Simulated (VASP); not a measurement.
Set up this calculation in VASP 6.6.1, as the native input.

```yaml
Task: single point
Functional: r2SCAN
Potentials_or_basis: VASP PAW PBE potentials, release 64 (Ti_sv, Si, O)
Cutoff: 520 eV
k_mesh: 6 × 6 × 6
Occupations: gaussian, width 0.01 eV
Spin: no spin polarisation
Dipole_correction: no
Further_INCAR_settings: ALGO = Normal; EDIFF = 1e-07; NBANDS = 48
```

Crystal: TiSi3O8.

```
Ti Si O
1.0
     3.05766   -3.00571    0.00000
     3.05766    3.00571    0.00000
     0.00000    0.00000    5.50391
Ti Si O
1 3 8
Direct
  0.50000 0.50000 0.00000
  0.00000 0.00000 0.74408
  0.50000 0.50000 0.50000
  0.00000 0.00000 0.25592
  0.18155 0.18155 0.00000
  0.81845 0.81845 0.00000
  0.70094 0.29906 0.73203
  0.29906 0.70094 0.73203
  0.19451 0.19451 0.50000
  0.80549 0.80549 0.50000
  0.70094 0.29906 0.26797
  0.29906 0.70094 0.26797
```

These files were run (other wordings do the same):

POSCAR

```
TiSi3O8
1.0
    3.0576623209     -3.0057092196      0.0000000000
    3.0576623209      3.0057092196      0.0000000000
    0.0000000000      0.0000000000      5.5039124300
Ti Si O
1 3 8
Direct
    0.5000000000      0.5000000000      0.0000000000
    0.0000000000      0.0000000000      0.7440767508
    0.5000000000      0.5000000000      0.5000000000
    0.0000000000      0.0000000000      0.2559232492
    0.1815454003      0.1815454003      0.0000000000
    0.8184545997      0.8184545997      0.0000000000
    0.7009396438      0.2990603562      0.7320322572
    0.2990603562      0.7009396438      0.7320322572
    0.1945066089      0.1945066089      0.5000000000
    0.8054933911      0.8054933911      0.5000000000
    0.7009396438      0.2990603562      0.2679677428
    0.2990603562      0.7009396438      0.2679677428
```

INCAR.step1

```
ALGO = Normal ; EDIFF = 1E-4
ENCUT = 520 ; GGA = PE
ISMEAR = 0 ; LASPH = T
LCHARG = F ; LREAL = F
LWAVE = T ; NBANDS = 48
NELM = 100 ; PREC = Accurate
SIGMA = 0.01
```

INCAR.step2

```
ALGO = Normal ; EDIFF = 1E-7
ENCUT = 520 ; ISIF = 2
ISMEAR = 0 ; ISTART = 1
LASPH = T ; LCHARG = F
LMIXTAU = T ; LREAL = F
LWAVE = F ; METAGGA = R2SCAN
NBANDS = 48 ; NELM = 100
PREC = Accurate ; SIGMA = 0.01
```

KPOINTS

```
k-points
0
Gamma
  6 6 6
```

Potentials or basis: VASP PAW PBE potentials, release 64 (Ti_sv, Si, O).

Command:

```sh
$ cat potpaw_PBE.64/Ti_sv/POTCAR potpaw_PBE.64/Si/POTCAR potpaw_PBE.64/O/POTCAR > POTCAR
$ cp INCAR.step1 INCAR
$ mpirun -np 1 vasp_std > vasp.out
$ cp INCAR.step2 INCAR
$ mpirun -np 1 vasp_std > vasp.out
```

It gave:

```json
{
 "Pressure": "0.7 GPa",
 "Largest force": "0.065 eV/Å",
 "Band gap on the k mesh": "2.25 eV"
}
```

Caveat: the PAW data sets were made with another functional, which shifts forces and pressure a little.

Wall time 13 min on 1 thread of Intel Xeon 8259CL, with other jobs on the host, peak memory 0.35 GiB.
